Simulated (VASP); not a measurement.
# Dy2Be3O (R-3m) in VASP: a series of runs, part 2 of 2

VASP 6.6.1. The steps go on from the part before.

## (3) Relaxation of cell and atoms, PBE

This run uses another cell than the first one, of 14.72 Å³/atom.

File INCAR:

```
SYSTEM = Dy2Be3O
ALGO     = Normal         ! electronic algorithm
EDIFF    = 1E-7           ! SCF threshold, eV
EDIFFG   = -0.01          ! ionic threshold
ENCUT    = 600            ! plane-wave cutoff, eV
GGA      = PE             ! functional
GGA_COMPAT= .False.      
IBRION   = 2              ! ionic algorithm
ISIF     = 3              ! what is computed and relaxed
ISMEAR   = 0              ! smearing method
LASPH    = .True.         ! aspherical terms in the spheres
LCHARG   = .False.        ! write CHGCAR
LMAXMIX  = 6              ! l up to which the mixer works
LREAL    = .False.        ! projectors in reciprocal space
LWAVE    = .False.        ! write WAVECAR
NELM     = 200            ! most SCF steps
NELMIN   = 4            
NSW      = 100            ! ionic steps
PREC     = Accurate       ! precision mode
SIGMA    = 0.1            ! smearing width, eV
```

File KPOINTS:

```
k-points
0
Gamma
  12 12 12
  0 0 0
```

File POSCAR:

```
Dy2Be3O
1.0
    1.9334193997      1.1162602109      6.8207220730
   -1.9334193997      1.1162602109      6.8207220730
    0.0000000000     -2.2325204218      6.8207220730
Dy Be O
2 3 1
Direct
    0.3980806459      0.3980806459      0.3980806459
    0.6019193541      0.6019193541      0.6019193541
    0.0000000000      0.0000000000      0.5000000000
    0.0000000000      0.5000000000      0.0000000000
    0.5000000000      0.0000000000      0.0000000000
    0.0000000000      0.0000000000      0.0000000000
```

Potentials or basis: VASP PAW PBE potentials, release 64 (Dy_3, Be, O), 4f in core.

Started as:

```console
cat potpaw_PBE.64/Dy_3/POTCAR potpaw_PBE.64/Be/POTCAR potpaw_PBE.64/O/POTCAR > POTCAR
mpirun -np 1 vasp_std > vasp.out
```

OUTCAR:

```text
SYSTEM = Dy2Be3O
   EDIFF = 1E-7
   EDIFFG = -0.01
   ENCUT = 600
   GGA = PE
   IBRION = 2
   ISIF = 3
   ISMEAR = 0
   LASPH = .True.
   LREAL = .False.
   NELM = 200
   NELMIN = 4
   NSW = 100
   PREC = Accurate

 ion  position               nearest neighbor table
   1  0.398  0.398  0.398-   6 2.60   6 2.60   6 2.60   3 2.84   3 2.84   4 2.84   4 2.84   5 2.84
                             5 2.84   2 3.46   2 3.46   2 3.46
   2  0.602  0.602  0.602-   6 2.60   6 2.60   6 2.60   3 2.84   3 2.84   4 2.84   5 2.84   4 2.84
                             5 2.84   1 3.46   1 3.46   1 3.46
   3  0.000  0.000  0.500-   4 1.93   5 1.93   4 1.93   5 1.93   1 2.84   2 2.84   1 2.84   2 2.84

   4  0.000  0.500  0.000-   5 1.93   5 1.93   3 1.93   3 1.93   2 2.84   1 2.84   1 2.84   2 2.84

   5  0.500  0.000  0.000-   4 1.93   4 1.93   3 1.93   3 1.93   1 2.84   2 2.84   1 2.84   2 2.84

   6  0.000  0.000  0.000-   2 2.60   2 2.60   1 2.60   1 2.60   2 2.60   1 2.60

  LATTYP: Found a trigonal (rhomboedric) cell.
 ALAT       =     7.1767957356
 COS(alpha) =     0.8548486871

  Lattice vectors:

 A1 = (   1.9334193997,   1.1162602109,   6.8207220730)
 A2 = (  -1.9334193997,   1.1162602109,   6.8207220730)
 A3 = (   0.0000000000,  -2.2325204218,   6.8207220730)

Analysis of symmetry for initial positions (statically):
=====================================================================
 Subroutine PRICEL returns:
 Original cell was already a primitive cell.

 Routine SETGRP: Setting up the symmetry group for a
 trigonal (rhombohedral) supercell.

 Subroutine GETGRP returns: Found 12 space group operations
 (whereof 12 operations were pure point group operations)
 out of a pool of 12 trial point group operations.

The static configuration has the point symmetry D_3d.

Analysis of symmetry for dynamics (positions and initial velocities):
=====================================================================
 Subroutine PRICEL returns:
 Original cell was already a primitive cell.

 Routine SETGRP: Setting up the symmetry group for a
 trigonal (rhombohedral) supercell.

 Subroutine GETGRP returns: Found 12 space group operations
 (whereof 12 operations were pure point group operations)
 out of a pool of 12 trial point group operations.

The dynamic configuration has the point symmetry D_3d.

 Subroutine INISYM returns: Found 12 space group operations
 (whereof 12 operations are pure point group operations),
 and found     1 'primitive' translations

----------------------------------------------------------------------------------------

                                     Primitive cell

  volume of cell :      88.3229

  direct lattice vectors                    reciprocal lattice vectors
     1.933419400  1.116260211  6.820722073     0.258609177  0.149308078  0.048870681
    -1.933419400  1.116260211  6.820722073    -0.258609177  0.149308078  0.048870681
     0.000000000 -2.232520422  6.820722073     0.000000000 -0.298616156  0.048870681

  length of vectors
     7.176795736  7.176795736  7.176795736     0.302588751  0.302588751  0.302588751

  position of ions in fractional coordinates (direct lattice)
     0.398080646  0.398080646  0.398080646
     0.601919354  0.601919354  0.601919354
     0.000000000  0.000000000  0.500000000
     1.000000000  0.500000000  0.000000000
[... 66 lines left out ...]
   number of dos      NEDOS =    301   number of ions     NIONS =      6
   total plane-waves  NPLWV = 216000
   dimension x,y,z NGX =    60 NGY =   60 NGZ =   60
   dimension x,y,z NGXF=   120 NGYF=  120 NGZF=  120
   ions per type =               2   3   1
   NGX,Y,Z   is equivalent  to a cutoff of  13.90, 13.90, 13.90 a.u.
   NGXF,Y,Z  is equivalent  to a cutoff of  27.80, 27.80, 27.80 a.u.
 SYSTEM =  Dy2Be3O
   PREC   = accura    normal or accurate (medium, high low for compatibility)
   ISTART =      0    job   : 0-new  1-cont  2-samecut
   ICHARG =      2    charge: 1-file 2-atom 10-const
   ISPIN  =      1    spin polarized calculation?
   LNONCOLLINEAR =      F non collinear calculations
   LSORBIT =      F    spin-orbit coupling
   LASPH  =      T    aspherical Exc in radial PAW
   ENCUT  =  600.0 eV  44.10 Ry    6.64 a.u.  14.33 14.33 14.33*2*pi/ulx,y,z
   NELM   =    200;   NELMIN=  4; NELMDL= -5     # of ELM steps
   EDIFF  = 0.1E-06   stopping-criterion for ELM
   LREAL  =      F    real-space projection
   EDIFFG = -.1E-01   stopping-criterion for IOM
   NSW    =    100    number of steps for IOM
   IBRION =      2    ionic relax: 0-MD 1-quasi-New 2-CG
   NFREE  =      1    steps in history (QN), initial steepest desc. (CG)
   ISIF   =      3    stress and relaxation
   ISYM   =      2    0-nonsym 1-usesym 2-fastsym
   POTIM  = 0.5000    time-step for ionic-motion
   TEBEG  =    0.0;   TEEND  =   0.0 temperature during run
   PSTRESS=    0.0 pullay stress
   NELECT =      30.0000    total number of electrons
   NUPDOWN=      -1.0000    fix difference up-down
   EMIN   =  10.00;   EMAX   =-10.00  energy-range for DOS
   EFERMI =   0.00;   METHOD = LEGACY
   ISMEAR =     0;   SIGMA  =   0.10  broadening in eV -4-tet -1-fermi 0-gaus
   EFERMI_NEDOS =   21; number of points for ismear=-14 and -15
   IALGO  =     38    algorithm
   IMIX   =      4    mixing-type and parameters
     AMIX     =   0.40;   BMIX     =  1.00
     AMIX_MAG =   1.60;   BMIX_MAG =  1.00
  volume/ion in A,a.u.               =      14.72        99.34
  Fermi-wavevector in a.u.,A,eV,Ry     =   1.142240  2.158521 17.751702  1.304713
  Thomas-Fermi vector in A             =   2.278939
   LORBIT       =      0    0 simple, 1 ext, 2 COOP (PROOUT), +10 PAW based schemes
   GGA     = PE    functional components
   LHFCALC =     F    Hartree Fock is set to
   AEXX    =    0.0000 exact exchange contribution
   IVDW    =     0    specifies the selected vdW correction
   LEPSILON=     F    determine dielectric tensor
   LRPA    =     F    only Hartree local field effects (RPA)
 conjugate gradient relaxation of ions
 non-spin polarized calculation
 Gauss-broadening in eV      SIGMA  =   0.10
  energy-cutoff  :      600.00
  volume of cell :       88.32
 maximum number of plane-waves:      2974
 NGX is ok and might be reduce to    60

--------------------------------------- Ionic step        1  -------------------------------------------

 number of electron      29.9999999 magnetization

 Free energy of the ion-electron system (eV)
  ---------------------------------------------------
  ext. energy  EPLUGINS =         0.00000000
  ---------------------------------------------------
  free energy    TOTEN  =       -29.26841498 eV

  energy without entropy =      -29.25539543  energy(sigma->0) =      -29.26190521

------------------------ aborting loop because EDIFF is reached ----------------------------------------

  FORCE on cell =-STRESS in cart. coord.  units (eV):
  Direction    XX          YY          ZZ          XY          YZ          ZX
  --------------------------------------------------------------------------------------
  -------------------------------------------------------------------------------------
  Total       -0.1813191     -0.1813191      0.3777646     -0.0000000      0.0000000      0.0000000
  in kB       -3.2891295     -3.2891295      6.8526532     -0.0000000      0.0000000      0.0000000
  external PRESSURE =       0.0914647 kB  Pullay stress =       0.0000000 kB
[... 67 lines left out ...]
--------------------------------------- Ionic step        3  -------------------------------------------

 number of electron      30.0000000 magnetization

 Free energy of the ion-electron system (eV)
  ---------------------------------------------------
  ext. energy  EPLUGINS =         0.00000000
  ---------------------------------------------------
  free energy    TOTEN  =       -29.27099996 eV

  energy without entropy =      -29.25721072  energy(sigma->0) =      -29.26410534

 E-fermi :   4.5051     XC(G=0): -10.4289

 val. band max:        4.5011968363   @ k =   0.5000   0.5000   0.3333
 cond. band min:       4.5065558634   @ k =   0.2500  -0.0000  -0.0000
 fundamental gap:      0.0053590271
 Fermi energy:         4.5051047105

 k-point     1 :       0.0000    0.0000    0.0000
  band No.  band energies     occupation
      1     -19.3610      2.00000
      2     -18.8869      2.00000
      3     -18.8869      2.00000
      4     -18.8252      2.00000
      5     -18.8139      2.00000
      6     -18.8139      2.00000
[... 505 lines left out ...]
      6     -18.8465      2.00000
[... 11 lines left out ...]
     18       6.3679      0.00000
     19       6.9868      0.00000

 [... further k-points ...]

------------------------ aborting loop because EDIFF is reached ----------------------------------------

  FORCE on cell =-STRESS in cart. coord.  units (eV):
  Direction    XX          YY          ZZ          XY          YZ          ZX
  --------------------------------------------------------------------------------------
  -------------------------------------------------------------------------------------
  Total       -0.0084089     -0.0084089     -0.0275297      0.0000000      0.0000000      0.0000000
  in kB       -0.1525078     -0.1525078     -0.4992900      0.0000000      0.0000000      0.0000000
  external PRESSURE =      -0.2681018 kB  Pullay stress =       0.0000000 kB
[... 21 lines left out ...]
  FREE ENERGIE OF THE ION-ELECTRON SYSTEM (eV)
  ---------------------------------------------------
  free  energy   TOTEN  =       -29.2709999557 eV

  energy  without entropy=      -29.2572107238  energy(sigma->0) =      -29.26410534

 reached required accuracy - stopping structural energy minimisation
```

It took 28 min on 1 thread of Intel Xeon Platinum 8488C (Sapphire Rapids), shared host; peak memory 0.83 GiB.

What came out:

| Item | Value |
| --- | --- |
| Free energy | -29.2710 eV |
| Relaxed volume | 14.72 Å³/atom |
| Relaxed cell | a = 7.211 Å, b = 7.211 Å, c = 7.211 Å, α = 31.02°, β = 31.02°, γ = 31.02° |
| Space group after relaxing (to 0.1 Å) | R-3m (No. 166) |
| Energy gained by relaxing | 0.4 meV/atom |
| Ionic steps | 3 |
| Pressure after relaxing | 0.0 GPa |
| Largest force after relaxing | 0.005 eV/Å |
| Band gap on the k mesh | zero (bands 15 and 16 overlap by 0.54 eV) |

Forces in eV/Å, atoms in the order of the input:
```
Dy   0.000  0.000 -0.005
Dy   0.000  0.000  0.005
Be   0.000  0.000  0.000
Be   0.000  0.000  0.000
Be   0.000  0.000  0.000
O    0.000  0.000  0.000
```

The path:
| step | energy change (eV) | largest force (eV/Å) | pressure (GPa) | volume (Å³) |
| --- | --- | --- | --- | --- |
| 1 | 0.0000 | 0.1126 | 0.01 | 88.32 |
| 2 | -0.0021 | 0.0520 | -0.01 | 88.33 |
| 3 | -0.0026 | 0.0047 | -0.03 | 88.34 |

Final structure:
```
Dy Be O
1.0
     1.92830    1.11331    6.85832
    -1.92830    1.11331    6.85832
     0.00000   -2.22661    6.85832
Dy Be O
2 3 1
Direct
  0.39760 0.39760 0.39760
  0.60240 0.60240 0.60240
  0.00000 0.00000 0.50000
  0.00000 0.50000 0.00000
  0.50000 0.00000 0.00000
  0.00000 0.00000 0.00000
```

Levels at points of the mesh, in eV from the Fermi level:
| k point | band 11 | band 12 | band 13 | band 14 | band 15 | band 16 | band 17 | band 18 | band 19 |
| --- | --- | --- | --- | --- | --- | --- | --- | --- | --- |
| (0.00, 0.00, 0.00) | -4.85 | -2.15 | -1.77 | -0.14 | 0.29 | 0.29 | 1.15 | 1.15 | 1.56 |
| (0.50, 0.00, 0.00) | -4.62 | -4.09 | -1.56 | -1.28 | -1.18 | -0.09 | 1.03 | 1.97 | 2.41 |
| (0.50, 0.50, 0.00) | -4.78 | -4.44 | -2.09 | -1.52 | -0.12 | -0.12 | 0.62 | 3.04 | 3.24 |
| (0.50, 0.50, 0.50) | -4.81 | -3.84 | -1.83 | -0.19 | -0.19 | 0.59 | 1.55 | 1.55 | 1.86 |

Caveat: spin-orbit coupling is left out, which moves the levels of the heavy elements; the 4f electrons are frozen in the core, so they carry no moment and show no levels; the run has no spin polarisation. With open d or f shells a metallic result of PBE can be an artefact of self-interaction; +U or a hybrid may open a gap.
